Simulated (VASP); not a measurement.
Wanted: the native input for a VASP 6.6.1 run.

| Quantity | Value |
| --- | --- |
| Task | single point |
| Functional | RPBE |
| Potentials or basis | VASP PAW PBE potentials, release 64 (Sm_3, H), 4f in core |
| Cutoff | 500 eV |
| k mesh | 6 × 6 × 6 |
| Occupations | gaussian, width 0.1 eV |
| Spin | no spin polarisation |
| Dipole correction | no |
| Further INCAR settings | ALGO = Normal; EDIFF = 1e-06; NBANDS = 44 |

The structure of Sm3H lies in POSCAR:

```
Sm3H
1.0
    6.0696489004      0.0000000000      0.0000000000
    0.0000000000      6.0696489004      0.0000000000
    0.0000000000      0.0000000000      6.0696489004
Sm H
6 2
Direct
    0.2500000000      0.0000000000      0.5000000000
    0.7500000000      0.0000000000      0.5000000000
    0.0000000000      0.5000000000      0.2500000000
    0.0000000000      0.5000000000      0.7500000000
    0.5000000000      0.7500000000      0.0000000000
    0.5000000000      0.2500000000      0.0000000000
    0.0000000000      0.0000000000      0.0000000000
    0.5000000000      0.5000000000      0.5000000000
```

The input as run:

INCAR

```
ALGO     = Normal         # electronic algorithm
EDIFF    = 1E-6           # SCF threshold, eV
ENCUT    = 500            # plane-wave cutoff, eV
GGA      = RP             # functional
GGA_COMPAT= False        
ISIF     = 2              # what is computed and relaxed
ISMEAR   = 0              # smearing method
LASPH    = True           # aspherical terms in the spheres
LCHARG   = False          # write CHGCAR
LMAXMIX  = 6              # l up to which the mixer works
LREAL    = False          # projectors in reciprocal space
LWAVE    = False          # write WAVECAR
NBANDS   = 44             # bands
NELM     = 200            # most SCF steps
PREC     = Accurate       # precision mode
SIGMA    = 0.1            # smearing width, eV
```

KPOINTS

```
k-points
0
Gamma
  6 6 6
```

Potentials or basis: VASP PAW PBE potentials, release 64 (Sm_3, H), 4f in core.

Launch:

```bash
$ cat potpaw_PBE.64/Sm_3/POTCAR potpaw_PBE.64/H/POTCAR > POTCAR
$ mpirun -np 1 vasp_std > vasp.out
```

It gave:

| Quantity | Value |
| --- | --- |
| Pressure | 1.8 GPa |
| Band gap on the k mesh | zero (bands 34 and 35 overlap by 0.36 eV) |

Caveat: the PAW data sets were made with another functional, which shifts forces and pressure a little; spin-orbit coupling is left out, which moves the levels of the heavy elements; the 4f electrons are frozen in the core, so they carry no moment and show no levels.

It took 2.2 min on 1 thread of Intel(R) Xeon(R) 6975P-C (Granite Rapids) (shared host), peak memory 0.4 GiB.
